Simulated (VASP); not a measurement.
F2, in a box:

```
F
1.0
    12.00000    0.00000    0.00000
     0.00000   12.30000    0.00000
     0.00000    0.00000   12.60000
F
2
Direct
  0.50000 0.50000 0.44388
  0.50000 0.50000 0.55612
```

Base run:

* Program: VASP 6.6.1
* Functional: PBE
* Potentials or basis: VASP PAW PBE potentials, release 64 (F)
* Cutoff: 520 eV
* k mesh: 1 × 1 × 1
* Occupations: fermi-dirac, width 0.01 eV
* Spin: no spin polarisation

Its results: gap between the frontier levels 3.53 eV; largest force 0.370 eV/Å.

Problem. The run is repeated on the same cell with these changes: potentials or basis from VASP PAW PBE potentials, release 64 (F) to VASP PAW PBE potentials, release 64 (F_h); cutoff from 520 eV to 910 eV; further incar settings from ALGO = Normal; EDIFF = 1e-07; NBANDS = 14 to ALGO = Normal; EDIFF = 1e-06; NBANDS = 14; NELMDL = -8. What comes out?

Solution. Gap between the frontier levels 3.60 eV; largest force 0.006 eV/Å.

Time and hardware: of two timed runs behind this (PBE single point; inputs of 2 atoms), the shorter took 2.9 min of wall time and the longer 6.9 min, on one MPI rank of AMD EPYC 7R13 or Intel Xeon Platinum 8259CL (Skylake/Cascade Lake). The hosts were shared with other jobs.
